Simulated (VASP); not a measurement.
Runs of VASP 6.6.1 on SrTiO3. The structure is that of space group Pm-3m (No. 221), or close to it. The cells are those of the table. 

| cell | gap on the mesh (eV) | pressure (GPa) |
| --- | --- | --- |
| a = 3.866 Å, 5 atoms | (a) | (b) |
| a = 3.931 Å, 5 atoms | 1.82 | (c) |
| a = 3.956 Å, 5 atoms | 1.78 | -2.1 |
| a = 3.825 Å, 5 atoms | 1.97 | 18.2 |

Alike in all rows: task single point; level PBE; potentials or basis VASP PAW PBE potentials, release 64 (Sr_sv, Ti_sv, O); no spin polarisation; k mesh 8 × 8 × 8; cutoff (eV) 600; smearing gaussian 0.01 eV.

Q: Fill in the values left out.

A: (a) 1.91; (b) 11.0; (c) 1.2.

Caveats: the cell stands under pressure (at least some runs).

A k mesh can miss the band edges, and the runs leave out spin-orbit coupling on Sr.

Run times: 4 timed runs behind this (PBE single point; inputs of 5 atoms) needed 44 to 92 s of wall time each, on one MPI rank of Intel Xeon (Emerald Rapids) or Intel Xeon 8481C. The hosts were shared with other jobs, which can slow a run.
